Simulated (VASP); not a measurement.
# Al16Co16O (a cell with a defect) in VASP: single point with PBE

Aim: the single point of Al16Co16O (a cell with a defect) with PBE.

Everything below comes from runs of VASP 6.6.1. Logs are shortened: lines on timing, memory, paths and dates and some standing lists are left out, and cuts for length are marked.

## 1. The cell of the first run

The cell holds a defect, 33 atoms: a = 8.065 Å, b = 8.065 Å, c = 8.065 Å, α = 60.00°, β = 60.00°, γ = 60.00°.

## 2. Single point, PBE

The input, INCAR:

```
ALGO = Normal
EDIFF = 1E-7
ENCUT = 520
GGA = PE
ISIF = 2
ISMEAR = 1
LASPH = T
LCHARG = F
LREAL = Auto
LWAVE = F
NBANDS = 121
NELM = 100
PREC = Accurate
SIGMA = 0.1
```

The input, KPOINTS:

```
k-points
0
Gamma
  2 2 2
```

The input, POSCAR:

```
Al16Co16O
1.0
    0.0000000000      5.7030923000      5.7030923000
    5.7030923000      0.0000000000      5.7030923000
    5.7030923000      5.7030923000      0.0000000000
Al Co O
16 16 1
Direct
   -0.0003194210      0.0017450086      0.0003712880
    0.2502607512      0.2469880189      0.2593268360
   -0.0029304021      0.0120746638      0.4935978701
    0.2518690208      0.2535783192      0.7481827950
    0.0035997324      0.5018449433     -0.0035440792
    0.2527461796      0.7564263393      0.2379194765
   -0.0029900089      0.5002114001      0.4934929569
    0.2518442069      0.7514252951      0.7482086753
    0.5065600024     -0.0093390311      0.0030405014
    0.7517757192      0.2496462007      0.2482771058
    0.5037082161      0.0017313106      0.4963429817
    0.7621307736      0.2470420347      0.7473050590
    0.5064557651      0.5026913540      0.0029807603
    0.7517612940      0.7536684133      0.2482907193
    0.5013420486      0.5018232549      0.4987049716
    0.7407283316      0.7565237701      0.7497896763
    0.1297226285      0.1291222882      0.1208866862
    0.3736886170      0.3795575123      0.3752139012
    0.1288921408      0.1243567332      0.6256501926
    0.4116026127      0.3396574020      0.9102693111
    0.1295893331      0.6236593743      0.1216732437
    0.3738342289      0.8756952051      0.3743152741
    0.0897901696      0.6614738840      0.5884464311
    0.3744022395      0.8788475832      0.8711587568
    0.6316040070      0.1218886204      0.1281332165
    0.8743895411      0.3788602439      0.3711561196
    0.6248370116      0.1284096076      0.6263638150
    0.8791663959      0.3796798815      0.8703299851
    0.6288985284      0.6243521602      0.1256618010
    0.8719187486      0.8815726931      0.3684494242
    0.6257349351      0.6237943664      0.6262179739
    0.8783798321      0.8748682003      0.8704632665
    0.2566878422      0.5071085740      0.7433660030
```

Potentials or basis: VASP PAW PBE potentials, release 64 (Al, Co, O).

Launch:

```
> cat potpaw_PBE.64/Al/POTCAR potpaw_PBE.64/Co/POTCAR potpaw_PBE.64/O/POTCAR > POTCAR
> mpirun -np 1 vasp_std > vasp.out
```

OUTCAR:

```text
EDIFF = 1E-7
   ENCUT = 520
   GGA = PE
   ISIF = 2
   ISMEAR = 1
   LASPH = T
   LREAL = Auto
   NELM = 100
   PREC = Accurate

 ion  position               nearest neighbor table
   1  1.000  0.002  0.000-  25 2.42  30 2.42  19 2.47  24 2.47  17 2.49  28 2.49  32 2.49  21 2.49
                             6 2.80  12 2.80  10 2.83  14 2.83   8 2.87   4 2.87
   2  0.250  0.247  0.259-  20 2.32  19 2.41  22 2.45  18 2.45  26 2.48  21 2.48  17 2.48  25 2.51
                             7 2.78   3 2.79  11 2.80   5 2.91  13 2.92   9 2.92
   3  0.997  0.012  0.494-  23 2.33  26 2.42  27 2.45  17 2.46  19 2.48  22 2.48  32 2.48  30 2.51
                             2 2.79  12 2.79  10 2.80   8 2.91   6 2.92  16 2.92
   4  0.252  0.254  0.748-  33 2.05  28 2.45  17 2.45  27 2.46  18 2.46  24 2.47  19 2.47  23 2.71
                            20 2.71   5 2.83  15 2.84  11 2.87   1 2.87   9 2.91   7 2.91
   5  0.004  0.502  0.996-  33 2.04  17 2.45  28 2.45  21 2.46  32 2.46  26 2.47  29 2.47  20 2.71
                            23 2.71   4 2.83   8 2.84  14 2.87  10 2.87   2 2.91  16 2.91
   6  0.253  0.756  0.238-  23 2.33  24 2.42  21 2.45  17 2.46  29 2.48  22 2.48  18 2.48  30 2.51
                             9 2.79  13 2.79   1 2.80  15 2.91   3 2.92   7 2.92
   7  0.997  0.500  0.493-  23 2.32  26 2.41  31 2.45  21 2.45  19 2.48  18 2.48  28 2.48  30 2.51
                             2 2.78  12 2.79  14 2.80   4 2.91   6 2.92  16 2.92
   8  0.252  0.751  0.748-  33 1.97  24 2.46  19 2.46  32 2.46  21 2.46  31 2.46  22 2.46  23 2.73
                            20 2.73   5 2.84  15 2.85  11 2.86   1 2.87  13 2.91   3 2.91
   9  0.507  0.991  0.003-  20 2.32  29 2.41  22 2.45  32 2.45  24 2.48  27 2.48  17 2.48  25 2.51
[... 32 lines left out ...]
                             9 2.51  30 2.74  22 2.87  32 2.88  18 2.88  28 2.88
  26  0.874  0.379  0.371-   7 2.41   3 2.42  15 2.46   5 2.47  10 2.47  14 2.47   2 2.48  12 2.48
                            29 2.80  31 2.85  21 2.85  27 2.85  17 2.85  19 2.90
  27  0.625  0.128  0.626-  16 2.45   3 2.45   4 2.46  15 2.46   9 2.48  12 2.48  11 2.49  10 2.49
                            32 2.84  24 2.85  26 2.85  20 2.85  18 2.86  30 2.88
  28  0.879  0.380  0.870-   4 2.45   5 2.45  12 2.46  13 2.46   7 2.48  16 2.48   1 2.49  10 2.49
                            23 2.84  31 2.84  19 2.85  29 2.85  17 2.86  25 2.88
  29  0.629  0.624  0.126-   9 2.41  13 2.42  15 2.46   5 2.47  10 2.47  14 2.47  16 2.48   6 2.48
                            26 2.80  22 2.85  32 2.85  18 2.85  28 2.85  24 2.90
  30  0.872  0.882  0.368-  10 2.42   1 2.42  11 2.43  14 2.43  23 2.50   3 2.51   6 2.51  16 2.51
                             7 2.51  25 2.74  31 2.87  21 2.88  27 2.88  17 2.88
  31  0.626  0.624  0.626-   7 2.45  16 2.45  15 2.46   8 2.46  12 2.48  13 2.48  14 2.49  11 2.49
                            28 2.84  24 2.85  26 2.85  20 2.87  22 2.87  30 2.87
  32  0.878  0.875  0.870-   9 2.45  12 2.45   5 2.46   8 2.46  16 2.48   3 2.48  14 2.49   1 2.49
                            27 2.84  29 2.85  19 2.85  23 2.85  21 2.87  25 2.88
  33  0.257  0.507  0.743-  23 1.84  20 1.84   8 1.97  15 1.97   5 2.04   4 2.05

  LATTYP: Found a face centered cubic cell.
 ALAT       =    11.4061846000

  Lattice vectors:

 A1 = (   0.0000000000,   5.7030923000,   5.7030923000)
 A2 = (   5.7030923000,   0.0000000000,   5.7030923000)
 A3 = (   5.7030923000,   5.7030923000,   0.0000000000)

Analysis of symmetry for initial positions (statically):
=====================================================================
 Subroutine PRICEL returns:
 Original cell was already a primitive cell.

 Routine SETGRP: Setting up the symmetry group for a
 face centered cubic supercell.

 Subroutine GETGRP returns: Found  2 space group operations
 (whereof  1 operations were pure point group operations)
 out of a pool of 48 trial point group operations.

The static configuration has the point symmetry C_1 .
 The point group associated with its full space group is C_1h.

Analysis of symmetry for dynamics (positions and initial velocities):
=====================================================================
 Subroutine PRICEL returns:
 Original cell was already a primitive cell.

 Routine SETGRP: Setting up the symmetry group for a
 face centered cubic supercell.

 Subroutine GETGRP returns: Found  2 space group operations
 (whereof  1 operations were pure point group operations)
 out of a pool of 48 trial point group operations.

The dynamic configuration has the point symmetry C_1 .
 The point group associated with its full space group is C_1h.

 Subroutine INISYM returns: Found  2 space group operations
 (whereof  1 operations are pure point group operations),
 and found     1 'primitive' translations

----------------------------------------------------------------------------------------

                                     Primitive cell

  volume of cell :     370.9891

  direct lattice vectors                    reciprocal lattice vectors
[... 93 lines left out ...]
  Length of vectors
     0.075925950  0.075925950  0.075925950

  Shift w.r.t. Gamma in fractional coordinates (k-lattice)
     0.000000000  0.000000000  0.000000000

 Subroutine IBZKPT returns following result:
 ===========================================

 Found      6 irreducible k-points:

 Following reciprocal coordinates:
            Coordinates               Weight
  0.000000  0.000000  0.000000      1.000000
  0.500000  0.000000  0.000000      2.000000
  0.000000  0.500000  0.000000      2.000000
  0.500000  0.500000  0.000000      1.000000
  0.000000  0.500000  0.500000      1.000000
  0.500000  0.000000  0.500000      1.000000
   k-points           NKPTS =      6   k-points in BZ     NKDIM =      6   number of bands    NBANDS=    121
   number of dos      NEDOS =    301   number of ions     NIONS =     33
   total plane-waves  NPLWV = 216000
   dimension x,y,z NGX =    60 NGY =   60 NGZ =   60
   dimension x,y,z NGXF=   120 NGYF=  120 NGZF=  120
   ions per type =              16  16   1
   NGX,Y,Z   is equivalent  to a cutoff of  12.37, 12.37, 12.37 a.u.
   NGXF,Y,Z  is equivalent  to a cutoff of  24.73, 24.73, 24.73 a.u.
 SYSTEM =  unknown system
   PREC   = accura    normal or accurate (medium, high low for compatibility)
   ISTART =      0    job   : 0-new  1-cont  2-samecut
   ICHARG =      2    charge: 1-file 2-atom 10-const
   ISPIN  =      1    spin polarized calculation?
   LNONCOLLINEAR =      F non collinear calculations
   LSORBIT =      F    spin-orbit coupling
   LASPH  =      T    aspherical Exc in radial PAW
   ENCUT  =  520.0 eV  38.22 Ry    6.18 a.u.  15.00 15.00 15.00*2*pi/ulx,y,z
   NELM   =    100;   NELMIN=  2; NELMDL= -5     # of ELM steps
   EDIFF  = 0.1E-06   stopping-criterion for ELM
   LREAL  =      T    real-space projection
   EDIFFG = 0.1E-05   stopping-criterion for IOM
   NSW    =      0    number of steps for IOM
   IBRION =     -1    ionic relax: 0-MD 1-quasi-New 2-CG
   NFREE  =      0    steps in history (QN), initial steepest desc. (CG)
   ISIF   =      2    stress and relaxation
   ISYM   =      2    0-nonsym 1-usesym 2-fastsym
   POTIM  = 0.5000    time-step for ionic-motion
   TEBEG  =    0.0;   TEEND  =   0.0 temperature during run
   PSTRESS=    0.0 pullay stress
   NELECT =     198.0000    total number of electrons
   NUPDOWN=      -1.0000    fix difference up-down
   EMIN   =  10.00;   EMAX   =-10.00  energy-range for DOS
   EFERMI =   0.00;   METHOD = LEGACY
   ISMEAR =     1;   SIGMA  =   0.10  broadening in eV -4-tet -1-fermi 0-gaus
   EFERMI_NEDOS =   21; number of points for ismear=-14 and -15
   IALGO  =     38    algorithm
   IMIX   =      4    mixing-type and parameters
     AMIX     =   0.40;   BMIX     =  1.00
     AMIX_MAG =   1.60;   BMIX_MAG =  1.00
  volume/ion in A,a.u.               =      11.24        75.87
  Fermi-wavevector in a.u.,A,eV,Ry     =   1.327933  2.509429 23.992596  1.763406
  Thomas-Fermi vector in A             =   2.457208
   LORBIT       =      0    0 simple, 1 ext, 2 COOP (PROOUT), +10 PAW based schemes
   GGA     = PE    functional components
   LHFCALC =     F    Hartree Fock is set to
   AEXX    =    0.0000 exact exchange contribution
   IVDW    =     0    specifies the selected vdW correction
   LEPSILON=     F    determine dielectric tensor
   LRPA    =     F    only Hartree local field effects (RPA)
 non-spin polarized calculation
 Methfessel and Paxton  Order N= 1 SIGMA  =   0.10
  energy-cutoff  :      520.00
  volume of cell :      370.99
 maximum number of plane-waves:     10002
 NGX is ok and might be reduce to    60

 number of electron     198.0000003 magnetization

 Free energy of the ion-electron system (eV)
  ---------------------------------------------------
  ext. energy  EPLUGINS =         0.00000000
  ---------------------------------------------------
  free energy    TOTEN  =      -196.39867630 eV

  energy without entropy =     -196.40637462  energy(sigma->0) =     -196.40124240

 E-fermi :  10.7773     XC(G=0): -12.3415

 val. band max:       10.7414980256   @ k =   0.0000   0.0000   0.0000
 cond. band min:      10.7796035528   @ k =   0.5000   0.0000   0.5000
 fundamental gap:      0.0381055273
 Fermi energy:        10.7772541986

 k-point     1 :       0.0000    0.0000    0.0000
  band No.  band energies     occupation
      1     -10.9685      2.00000
      2      -0.1774      2.00000
      3       1.4491      2.00000
      4       1.4530      2.00000
      5       2.0259      2.00000
      6       2.7953      2.00000
[... 673 lines left out ...]
    110      12.1854     -0.00000
    111      12.3636     -0.00000
 [bands above 111 left out]

------------------------ aborting loop because EDIFF is reached ----------------------------------------

  FORCE on cell =-STRESS in cart. coord.  units (eV):
  Direction    XX          YY          ZZ          XY          YZ          ZX
  --------------------------------------------------------------------------------------
  -------------------------------------------------------------------------------------
  Total        8.1329073     20.0622048      8.1700021      0.0000000      0.0000000      0.0073564
  in kB       35.1232914     86.6419153     35.2834915      0.0000000      0.0000000      0.0317697
  external PRESSURE =      52.3495661 kB  Pullay stress =       0.0000000 kB

 VOLUME and BASIS-vectors are now :
 -----------------------------------------------------------------------------
  energy-cutoff  :      520.00
  volume of cell :      370.99
      direct lattice vectors                 reciprocal lattice vectors
     0.000000000  5.703092300  5.703092300    -0.087671736  0.087671736  0.087671736
     5.703092300  0.000000000  5.703092300     0.087671736 -0.087671736  0.087671736
     5.703092300  5.703092300  0.000000000     0.087671736  0.087671736 -0.087671736

 POSITION                                       TOTAL-FORCE (eV/Angst)
 -----------------------------------------------------------------------------------
      0.01207      5.70339      5.71122         0.005868      0.000000     -0.005013
      2.88756      2.90623      2.83586        -0.006751     -0.003445      0.006143
      2.88390      8.50141      5.75524        -0.007308      0.000272     -0.008012
      5.71314      5.70339      2.88261         0.008078      0.000000      0.009945
      8.54495      5.70341      2.88260        -0.007930      0.000000      0.010724
      5.67085      2.79831      5.75540         0.007297      0.000219     -0.007866
[... 25 lines left out ...]
      9.95379      9.97381      9.99894         0.002853      0.002653      0.000175
      7.13157      5.70340      4.35600        -0.000827      0.000000      0.003801
 -----------------------------------------------------------------------------------
    total drift:                               -0.000133     -0.008701      0.010869

  FREE ENERGIE OF THE ION-ELECTRON SYSTEM (eV)
  ---------------------------------------------------
  free  energy   TOTEN  =      -196.3986762964 eV

  energy  without entropy=     -196.4063746180  energy(sigma->0) =     -196.40124240
```

Wall time 17 min (1 thread of Intel Xeon Platinum 8488C (Sapphire Rapids), shared host); peak memory 0.59 GiB.

Results:

```yaml
Free_energy: -196.3987 eV
Pressure: 5.2 GPa
Largest_force: 0.042 eV/Å
Band_gap_on_the_k_mesh: zero (bands 99 and 100 overlap by 0.24 eV)
```

Forces in eV/Å, atoms in the order of the input:
```
Al   0.006  0.000 -0.005
Al  -0.007 -0.003  0.006
Al  -0.007  0.000 -0.008
Al   0.008  0.000  0.010
Al  -0.008  0.000  0.011
Al   0.007  0.000 -0.008
Al   0.007  0.004  0.006
Al  -0.010  0.000 -0.006
Al   0.007 -0.004  0.006
Al  -0.006  0.000 -0.005
Al  -0.006  0.000  0.007
Al   0.007  0.000 -0.008
Al  -0.007  0.000 -0.008
Al   0.006  0.000  0.007
Al   0.012  0.000 -0.006
Al  -0.007  0.003  0.006
Co   0.000 -0.002 -0.006
Co  -0.003  0.002  0.000
Co   0.000  0.005  0.000
Co   0.000  0.042  0.000
Co   0.003 -0.003  0.000
Co   0.000  0.003  0.000
Co   0.000 -0.042  0.000
Co   0.000 -0.005  0.000
Co   0.000 -0.010  0.001
Co  -0.001 -0.005  0.000
Co  -0.003 -0.002  0.000
Co   0.000  0.002 -0.006
Co  -0.001  0.005  0.000
Co   0.000  0.010  0.001
Co   0.000 -0.003  0.000
Co   0.003  0.003  0.000
O   -0.001  0.000  0.004
```

Caveat: the k points lie up to 0.48 Å⁻¹ apart; the run has no spin polarisation.

The gap in the log of VASP goes by the Fermi energy; the results here count the filled bands.